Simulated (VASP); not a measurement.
Mo:

```
CELL_PARAMETERS angstrom
-1.57365 1.57365 1.57365
1.57365 -1.57365 1.57365
1.57365 1.57365 -1.57365
ATOMIC_POSITIONS crystal
Mo 0.00000 0.00000 0.00000
```

| Quantity | Value |
| --- | --- |
| Program | VASP 6.6.1 |
| Task | relaxation of cell and atoms |
| Functional | PBE |
| Potentials or basis | VASP PAW PBE potentials, release 64 (Mo_sv) |
| Cutoff | 500 eV |
| k mesh | 17 × 17 × 17 |
| Occupations | fermi-dirac, width 0.05 eV |
| Spin | no spin polarisation |

At the start: pressure 4.1 GPa; volume 15.59 Å³/atom.

How do energy, volume and symmetry change on relaxing?

Over 3 steps the energy falls by 3.0 meV/atom and the volume is 15.83 Å³/atom (+1.6 %); space group Im-3m (No. 229, to 0.1 Å) before and after.

The path:
```csv
step,energy change (eV),largest force (eV/Å),pressure (GPa),volume (Å³)
1,0.0000,0.0000,4.10,15.59
2,0.0189,0.0000,-9.98,16.51
3,-0.0030,0.0000,-0.06,15.83
```

Final structure:
```yaml
crystal:
  lattice:
    - [-1.58181, 1.58181, 1.58181]
    - [1.58181, -1.58181, 1.58181]
    - [1.58181, 1.58181, -1.58181]
  atoms:
    - { symbol: Mo, position: [0.00000, 0.00000, 0.00000] }
```

Time and hardware: the PBE cell relaxation behind this took 50 s of wall time on one MPI rank of Intel Xeon 8481C. The command was `mpirun -np 1 vasp_std > vasp.out`. The host was shared, so the time is rough.
